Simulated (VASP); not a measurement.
# SnO (Pm) in VASP: a series of runs, part 2 of 2

VASP 6.6.1. Earlier steps stand in the parts before.

## (3) Single point, PBE

Contents of INCAR:

```
PREC = Accurate ; ENCUT = 520
EDIFF = 1E-6 ; ISMEAR = 0
SIGMA = 0.15 ; LREAL = False
LASPH = True ; NELM = 60
ALGO = Fast ; ISIF = 2
LWAVE = False ; LCHARG = False
GGA = PE ; NBANDS = 28
```

Contents of KPOINTS:

```
regular mesh
0
Gamma
  12 12 10
```

Contents of POSCAR:

```
SnO
1.0
    3.8020000000      0.0000000000      0.0000000000
    0.0000000000      3.8020000000      0.0000000000
    0.0000000000      0.0000000000      4.8360000000
Sn O
2 2
Direct
    0.0000000000      0.4887566333      0.2331369141
    0.5000000000     -0.0112433667      0.7561369141
    0.0000000000      0.0000000000      0.0000000000
    0.5000000000      0.5000000000      0.0000000000
```

Potentials or basis: VASP PAW PBE potentials, release 64 (Sn_d, O).

On the command line:

```console
$ cat potpaw_PBE.64/Sn_d/POTCAR potpaw_PBE.64/O/POTCAR > POTCAR
$ mpirun -np 1 vasp_std > vasp.out
```

OUTCAR:

```text
PREC = Accurate
   ENCUT = 520
   EDIFF = 1E-6
   ISMEAR = 0
   LREAL = False
   LASPH = True
   NELM = 60
   ISIF = 2
   GGA = PE

 ion  position               nearest neighbor table
   1  0.000  0.489  0.233-   3 2.17   4 2.21   4 2.21   3 2.25   2 3.54   2 3.54   2 3.54   2 3.54
                             2 3.69   2 3.69   2 3.69   2 3.69
   2  0.500  0.989  0.756-   4 2.20   3 2.24   3 2.24   4 2.27   1 3.54   1 3.54   1 3.54   1 3.54
                             1 3.69   1 3.69   1 3.69   1 3.69
   3  0.000  0.000  0.000-   1 2.17   2 2.24   2 2.24   1 2.25
   4  0.500  0.500  0.000-   2 2.20   1 2.21   1 2.21   2 2.27

  LATTYP: Found a simple tetragonal cell.
 ALAT       =     3.8020000000
 C/A-ratio  =     1.2719621252

  Lattice vectors:

 A1 = (   3.8020000000,   0.0000000000,   0.0000000000)
 A2 = (   0.0000000000,   3.8020000000,   0.0000000000)
 A3 = (   0.0000000000,   0.0000000000,   4.8360000000)

Analysis of symmetry for initial positions (statically):
=====================================================================
 Subroutine PRICEL returns:
 Original cell was already a primitive cell.

 Routine SETGRP: Setting up the symmetry group for a
 simple tetragonal supercell.

 Subroutine GETGRP returns: Found  2 space group operations
 (whereof  2 operations were pure point group operations)
 out of a pool of 16 trial point group operations.

The static configuration has the point symmetry C_1h.

Analysis of symmetry for dynamics (positions and initial velocities):
=====================================================================
 Subroutine PRICEL returns:
 Original cell was already a primitive cell.

 Routine SETGRP: Setting up the symmetry group for a
 simple tetragonal supercell.

 Subroutine GETGRP returns: Found  2 space group operations
 (whereof  2 operations were pure point group operations)
 out of a pool of 16 trial point group operations.

The dynamic configuration has the point symmetry C_1h.

 Subroutine INISYM returns: Found  2 space group operations
 (whereof  2 operations are pure point group operations),
 and found     1 'primitive' translations

----------------------------------------------------------------------------------------

                                     Primitive cell

  volume of cell :      69.9054

  direct lattice vectors                    reciprocal lattice vectors
     3.802000000  0.000000000  0.000000000     0.263019463  0.000000000  0.000000000
     0.000000000  3.802000000  0.000000000     0.000000000  0.263019463  0.000000000
     0.000000000  0.000000000  4.836000000     0.000000000  0.000000000  0.206782465

  length of vectors
     3.802000000  3.802000000  4.836000000     0.263019463  0.263019463  0.206782465

  position of ions in fractional coordinates (direct lattice)
     0.000000000  0.488756633  0.233136914
     0.500000000  0.988756633  0.756136914
     0.000000000  0.000000000  0.000000000
     0.500000000  0.500000000  0.000000000

  ion indices of the primitive-cell ions
   primitive index   ion index
                 1           1
                 2           2
                 3           3
[... 24 lines left out ...]
 ===========================================

 Found    434 irreducible k-points:

 Following reciprocal coordinates:
            Coordinates               Weight
  0.000000  0.000000  0.000000      1.000000
  0.083333  0.000000  0.000000      2.000000
  0.000000  0.083333  0.000000      2.000000
  0.166667  0.000000  0.000000      2.000000
  0.000000  0.166667  0.000000      2.000000
  0.250000  0.000000  0.000000      2.000000
[... 16 lines left out ...]
  0.500000  0.083333  0.000000      2.000000
 -0.083333  0.500000  0.000000      2.000000
 [... further k-points ...]
   k-points           NKPTS =    434   k-points in BZ     NKDIM =    434   number of bands    NBANDS=     28
   number of dos      NEDOS =    301   number of ions     NIONS =      4
   total plane-waves  NPLWV =  28224
   dimension x,y,z NGX =    28 NGY =   28 NGZ =   36
   dimension x,y,z NGXF=    56 NGYF=   56 NGZF=   72
   ions per type =               2   2
   NGX,Y,Z   is equivalent  to a cutoff of  12.24, 12.24, 12.38 a.u.
   NGXF,Y,Z  is equivalent  to a cutoff of  24.49, 24.49, 24.75 a.u.
 SYSTEM =  unknown system
   PREC   = accura    normal or accurate (medium, high low for compatibility)
   ISTART =      0    job   : 0-new  1-cont  2-samecut
   ICHARG =      2    charge: 1-file 2-atom 10-const
   ISPIN  =      1    spin polarized calculation?
   LNONCOLLINEAR =      F non collinear calculations
   LSORBIT =      F    spin-orbit coupling
   LASPH  =      T    aspherical Exc in radial PAW
   ENCUT  =  520.0 eV  38.22 Ry    6.18 a.u.   7.07  7.07  8.99*2*pi/ulx,y,z
   NELM   =     60;   NELMIN=  2; NELMDL= -5     # of ELM steps
   EDIFF  = 0.1E-05   stopping-criterion for ELM
   LREAL  =      F    real-space projection
   EDIFFG = 0.1E-04   stopping-criterion for IOM
   NSW    =      0    number of steps for IOM
   IBRION =     -1    ionic relax: 0-MD 1-quasi-New 2-CG
   NFREE  =      0    steps in history (QN), initial steepest desc. (CG)
   ISIF   =      2    stress and relaxation
   ISYM   =      2    0-nonsym 1-usesym 2-fastsym
   POTIM  = 0.5000    time-step for ionic-motion
   TEBEG  =    0.0;   TEEND  =   0.0 temperature during run
   PSTRESS=    0.0 pullay stress
   NELECT =      40.0000    total number of electrons
   NUPDOWN=      -1.0000    fix difference up-down
   EMIN   =  10.00;   EMAX   =-10.00  energy-range for DOS
   EFERMI =   0.00;   METHOD = LEGACY
   ISMEAR =     0;   SIGMA  =   0.15  broadening in eV -4-tet -1-fermi 0-gaus
   EFERMI_NEDOS =   21; number of points for ismear=-14 and -15
   IALGO  =     68    algorithm
   IMIX   =      4    mixing-type and parameters
     AMIX     =   0.40;   BMIX     =  1.00
     AMIX_MAG =   1.60;   BMIX_MAG =  1.00
  volume/ion in A,a.u.               =      17.48       117.94
  Fermi-wavevector in a.u.,A,eV,Ry     =   1.359121  2.568365 25.132801  1.847209
  Thomas-Fermi vector in A             =   2.485896
   LORBIT       =      0    0 simple, 1 ext, 2 COOP (PROOUT), +10 PAW based schemes
   GGA     = PE    functional components
   LHFCALC =     F    Hartree Fock is set to
   AEXX    =    0.0000 exact exchange contribution
   IVDW    =     0    specifies the selected vdW correction
   LEPSILON=     F    determine dielectric tensor
   LRPA    =     F    only Hartree local field effects (RPA)
 non-spin polarized calculation
 RMM-DIIS sequential band-by-band and
 Gauss-broadening in eV      SIGMA  =   0.15
  energy-cutoff  :      520.00
  volume of cell :       69.91
 maximum number of plane-waves:      1904
   NGX = 15   NGY = 15   NGZ = 17

 number of electron      39.9999988 magnetization

 Free energy of the ion-electron system (eV)
  ---------------------------------------------------
  ext. energy  EPLUGINS =         0.00000000
  ---------------------------------------------------
  free energy    TOTEN  =       -22.65761075 eV

  energy without entropy =      -22.65656576  energy(sigma->0) =      -22.65708825

 E-fermi :   7.3387     XC(G=0): -10.2684

 val. band max:        7.2652376832   @ k =   0.5000   0.5000   0.0000
 cond. band min:       7.4159953386   @ k =   0.5000   0.5000   0.1000
 fundamental gap:      0.1507576554
 Fermi energy:         7.3387087805

 k-point     1 :       0.0000    0.0000    0.0000
  band No.  band energies     occupation
      1     -14.8313      2.00000
      2     -14.3935      2.00000
      3     -14.3918      2.00000
      4     -14.3861      2.00000
      5     -14.3560      2.00000
      6     -14.3408      2.00000
[... 733 lines left out ...]
     27      15.6430      0.00000
     28      15.6972      0.00000

 [... further k-points ...]

------------------------ aborting loop because EDIFF is reached ----------------------------------------

  FORCE on cell =-STRESS in cart. coord.  units (eV):
  Direction    XX          YY          ZZ          XY          YZ          ZX
  --------------------------------------------------------------------------------------
  -------------------------------------------------------------------------------------
  Total        2.1042141      2.2009281      1.6052216      0.0000000      0.0302621      0.0000000
  in kB       48.2269725     50.4435818     36.7904467      0.0000000      0.6935840      0.0000000
  external PRESSURE =      45.1536670 kB  Pullay stress =       0.0000000 kB

 VOLUME and BASIS-vectors are now :
 -----------------------------------------------------------------------------
  energy-cutoff  :      520.00
  volume of cell :       69.91
      direct lattice vectors                 reciprocal lattice vectors
     3.802000000  0.000000000  0.000000000     0.263019463  0.000000000  0.000000000
     0.000000000  3.802000000  0.000000000     0.000000000  0.263019463  0.000000000
     0.000000000  0.000000000  4.836000000     0.000000000  0.000000000  0.206782465

 POSITION                                       TOTAL-FORCE (eV/Angst)
 -----------------------------------------------------------------------------------
      0.00000      1.85825      1.12745         0.000000      0.196384      0.649089
      1.90100      3.75925      3.65668         0.000000      0.156750     -0.267374
      0.00000      0.00000      0.00000         0.000000     -0.199727     -0.210150
      1.90100      1.90100      0.00000         0.000000     -0.153407     -0.171564
 -----------------------------------------------------------------------------------
    total drift:                                0.000000      0.000208      0.000332

  FREE ENERGIE OF THE ION-ELECTRON SYSTEM (eV)
  ---------------------------------------------------
  free  energy   TOTEN  =       -22.6576107464 eV

  energy  without entropy=      -22.6565657631  energy(sigma->0) =      -22.65708825
```

OSZICAR:

```text
N       E                     dE             d eps       ncg     rms          rms(c)
DAV:   1     0.419096403416E+03    0.41910E+03   -0.19951E+04 25088   0.219E+03
DAV:   2     0.370765929510E+02   -0.38202E+03   -0.36702E+03 25188   0.542E+02
DAV:   3    -0.234142300610E+02   -0.60491E+02   -0.59294E+02 27784   0.180E+02
DAV:   4    -0.262882448459E+02   -0.28740E+01   -0.28602E+01 27584   0.420E+01
DAV:   5    -0.263567940133E+02   -0.68549E-01   -0.68541E-01 26744   0.703E+00    0.117E+01
RMM:   6    -0.228050837182E+02    0.35517E+01   -0.10237E+01 30936   0.160E+01    0.442E+00
RMM:   7    -0.226735680985E+02    0.13152E+00   -0.72697E-01 31936   0.663E+00    0.240E+00
RMM:   8    -0.226699968241E+02    0.35713E-02   -0.23634E-01 33084   0.331E+00    0.861E-01
RMM:   9    -0.226564634736E+02    0.13533E-01   -0.33510E-02 32594   0.113E+00    0.272E-01
RMM:  10    -0.226574226320E+02   -0.95916E-03   -0.91241E-03 34451   0.617E-01    0.108E-01
RMM:  11    -0.226575410584E+02   -0.11843E-03   -0.17386E-03 35266   0.309E-01    0.174E-02
RMM:  12    -0.226575983873E+02   -0.57329E-04   -0.61128E-04 37924   0.144E-01    0.144E-02
RMM:  13    -0.226576086820E+02   -0.10295E-04   -0.85471E-05 33528   0.550E-02    0.956E-03
RMM:  14    -0.226576104662E+02   -0.17843E-05   -0.32318E-05 31651   0.300E-02    0.346E-03
RMM:  15    -0.226576107464E+02   -0.28017E-06   -0.43641E-06 23707   0.146E-02
   1 F= -.22657611E+02 E0= -.22657088E+02  d E =-.104498E-02
```

Wall time 17 min (1 thread of AMD EPYC 9755, shared host); peak memory 0.66 GiB.

What came out:

| Item | Value |
| --- | --- |
| Free energy | -22.6576 eV |
| Pressure | 4.5 GPa |
| Largest force | 0.678 eV/Å |
| Band gap on the k mesh | 0.03 eV (least direct gap 1.88 eV) |

Forces on the atoms (eV/Å):
```
Sn   0.000  0.196  0.649
Sn   0.000  0.157 -0.267
O    0.000 -0.200 -0.210
O    0.000 -0.153 -0.172
```

Stress tensor (GPa, compression positive):
```
4.82 0.00 0.00
0.00 5.04 0.07
0.00 0.07 3.68
```

Levels at points of the mesh, in eV from the valence-band top:
| k point | band 17 | band 18 | band 19 | band 20 | band 21 | band 22 | band 23 | band 24 |
| --- | --- | --- | --- | --- | --- | --- | --- | --- |
| (0.00, 0.00, 0.00) | -3.55 | -3.22 | -3.20 | 0.00 | 2.10 | 4.30 | 4.63 | 4.72 |
| (0.50, 0.00, 0.00) | -4.90 | -4.81 | -2.80 | -2.73 | 3.14 | 3.19 | 5.77 | 5.88 |
| (0.00, 0.50, 0.00) | -4.95 | -4.85 | -2.80 | -2.73 | 3.15 | 3.20 | 5.79 | 5.96 |
| (0.50, 0.50, 0.00) | -2.59 | -2.53 | -2.00 | -1.86 | 0.03 | 0.03 | 4.36 | 4.50 |
| (0.00, 0.00, 0.50) | -3.23 | -3.22 | -3.13 | -2.28 | 1.69 | 2.92 | 2.92 | 3.67 |
| (0.50, 0.00, 0.50) | -4.90 | -4.80 | -1.85 | -1.72 | 2.52 | 2.60 | 5.29 | 5.48 |
| (0.00, 0.50, 0.50) | -4.91 | -4.81 | -1.85 | -1.72 | 2.51 | 2.60 | 5.30 | 5.49 |
| (0.50, 0.50, 0.50) | -2.80 | -2.65 | -2.59 | -2.53 | 2.29 | 2.29 | 4.04 | 4.04 |

Caveat: the cell differs from its parent crystal (all Sn atoms moved +0.050 Å, as atom 1 towards its neighbour atom 3 (O) at 2.224 Å); the cell stands under pressure; the smearing spreads over this small gap; semilocal functionals underestimate gaps, and a narrow one can read as zero; spin-orbit coupling is left out, which moves the levels of the heavy elements. A k mesh can miss the band edges.

The gap in the log of VASP goes by the Fermi energy; the results here count the filled bands.